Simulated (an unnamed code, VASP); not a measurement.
## SnCl4 in VASP and in the unnamed code

Contents of INCAR:

```
PREC = Accurate
ENCUT = 400
EDIFF = 1E-6
ISMEAR = 0
SIGMA = 0.005
LREAL = F
LASPH = T
NELM = 120
ALGO = Normal
ISIF = 2
LWAVE = F
LCHARG = F
GGA = CA
NBANDS = 29
GGA_COMPAT = F
NELMDL = -8
```

File KPOINTS:

```
regular mesh
0
Gamma
  1 1 1
```

The input POSCAR:

```
SnCl4
1.0
   14.2077045379      0.0000000000      0.0000000000
    0.0000000000     14.7077045379      0.0000000000
    0.0000000000      0.0000000000     15.2077045379
Sn Cl
1 4
Direct
    0.5026476200      0.5043313100      0.5007807700
    0.5365364300      0.3680992900      0.5703401400
    0.6233992800      0.6069653600      0.5257375400
    0.3631054700      0.5627591200      0.5556906300
    0.4872478500      0.4797016600      0.3509946100
```

Input for the unnamed code:

```yaml
crystal:
  lattice:
    - [14.2077045379, 0.0, 0.0]
    - [0.0, 14.7077045379, 0.0]
    - [0.0, 0.0, 15.2077045379]
  atoms:
    - { symbol: Sn, position: [0.50264762, 0.50433131, 0.50078077] }
    - { symbol: Cl, position: [0.53653643, 0.36809929, 0.57034014] }
    - { symbol: Cl, position: [0.62339928, 0.60696536, 0.52573754] }
    - { symbol: Cl, position: [0.36310547, 0.56275912, 0.55569063] }
    - { symbol: Cl, position: [0.48724785, 0.47970166, 0.35099461] }
hamiltonian:
  xc: lda
kpoints:
  mp_grid: { grid: [1, 1, 1] }
scf:
  occupations: { method: gaussian, width: 0.005 }
  max_iter: 140
  lower_state_search: "off"
output:
  forces: true
```

Alike in both runs: task single point; functional LDA; k mesh 1 × 1 × 1; occupations gaussian, width 0.005 eV; no spin polarisation.

|  | VASP | unnamed code |
| --- | --- | --- |
| version | VASP 6.6.1 | unnamed code |
| potentials or method | VASP PAW LDA potentials, release 64 (Sn_d, Cl) | scalar-relativistic, plane waves, PAW |
| plane-wave cutoff (eV) | 400 | 420 |
| valence electrons in the cell | 42 | 42 |

|  | VASP | unnamed code | unnamed code less VASP |
| --- | --- | --- | --- |
| rms of the force components (eV/Å) | 0.264 | 0.259 | -0.0054 |

LDA's correlation is that of Perdew and Zunger in VASP and of Perdew and Wang (1992) in the unnamed code. Atom by atom the forces differ by 0.005 eV/Å (rms over components).

How long it took:

|  | VASP | unnamed code |
| --- | --- | --- |
| wall time | not given | 17 s |
| run on | 1 core | 2 threads |
| processor | Intel Xeon 8481C | AMD EPYC 7R13 (Zen 3) |
| GPUs | none | 1 NVIDIA H100 GPU |
| launch command | `mpirun -np 1 vasp_gam > vasp.out` | not recorded |

Each time is that of a single run on a shared host, so it is rough. A time includes anything else that the run computed. The unnamed code was a development build. These times show the scale of the cost.
